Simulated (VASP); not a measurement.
The system is InSe.

```
In Se
1.0
     2.01325    1.16235    8.49590
    -2.01325    1.16235    8.49590
     0.00000   -2.32470    8.49590
In Se
2 2
Direct
  0.88860 0.88860 0.88860
  0.00000 0.00000 0.00000
  0.17190 0.17190 0.17190
  0.38350 0.38350 0.38350
```

Base run:

| Property | Result |
| --- | --- |
| Program | VASP 6.6.1 |
| Functional | r2SCAN |
| Potentials or basis | VASP PAW PBE potentials, release 64 (In_d, Se) |
| Cutoff | 520 eV |
| k mesh | 8 × 8 × 8 |
| Occupations | fermi-dirac, width 0.05 eV |
| Spin | no spin polarisation |

Its results: band gap on the k mesh 0.80 eV; pressure 0.1 GPa; largest force 0.170 eV/Å.

Task: The run is repeated on the same cell with these changes: functional from r2SCAN to RPBE; dispersion from none to D3(BJ). What comes out?

Result: Band gap on the k mesh 0.51 eV; pressure -5.2 GPa; largest force 0.313 eV/Å.

Several settings changed at once.

Caveats: the PAW data sets were made with another functional, which shifts forces and pressure a little; spin-orbit coupling is left out, which moves the levels of the heavy elements; the cell stands under tension (at least some runs); the dispersion term is far too large for a dense solid, which distorts pressure and volume (at least some runs).

A k mesh can miss the band edges.

Wall time of the runs with 4 atoms in the input: RPBE+D3(BJ) single point, 12 min on one MPI rank of AMD EPYC 9R45 (Zen 5); r2SCAN single point, 45 min on one MPI rank of Intel Xeon 6975P-C (Granite Rapids). Launch command: `mpirun -np 1 vasp_std > vasp.out`. Each time covers all that its run computed. The hosts were shared with other jobs, which can slow a run.
